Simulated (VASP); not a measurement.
Here is a VASP 6.6.1 calculation.

Contents of INCAR:

```
SYSTEM = TeAs3
PREC = Accurate ; ENCUT = 500
EDIFF = 1E-6 ; ISMEAR = 0
SIGMA = 0.1 ; LREAL = .False.
LASPH = .True. ; NELM = 120
ALGO = Normal ; ISIF = 2
LWAVE = .False. ; LCHARG = .False.
GGA = PE ; NBANDS = 31
GGA_COMPAT = .False.
```

KPOINTS

```
Automatic mesh
0
Gamma
  8 8 8
  0 0 0
```

File POSCAR:

```
TeAs3
1.0
    5.5844156134      0.0000000000      0.0000000000
    0.0000000000      5.5844156134      0.0000000000
    0.0000000000      0.0000000000      5.5844156134
Te As
2 6
Direct
    0.0000000000      0.0000000000      0.0000000000
    0.5000000000      0.5000000000      0.5000000000
    0.0000000000      0.5000000000      0.2500000000
    0.0000000000      0.5000000000      0.7500000000
    0.2500000000      0.0000000000      0.5000000000
    0.7500000000      0.0000000000      0.5000000000
    0.5000000000      0.7500000000      0.0000000000
    0.5000000000      0.2500000000      0.0000000000
```

Potentials or basis: VASP PAW PBE potentials, release 64 (Te, As).

Launch:

```sh
$ cat potpaw_PBE.64/Te/POTCAR potpaw_PBE.64/As/POTCAR > POTCAR
$ mpirun -np 1 vasp_std > vasp.out
```

(1) What does it give for the pressure?

(2) Predict the band gap on the k mesh.

Answers

(1) 0.0 GPa.

(2) zero (bands 21 and 22 overlap by 1.09 eV).

Caveat: spin-orbit coupling is left out, which moves the levels of the heavy elements.

Cost: the PBE single point behind this (8 atoms in its input) took 2.2 min (wall time) on one MPI rank of Intel Xeon 8481C. The host was shared, so the time is rough.
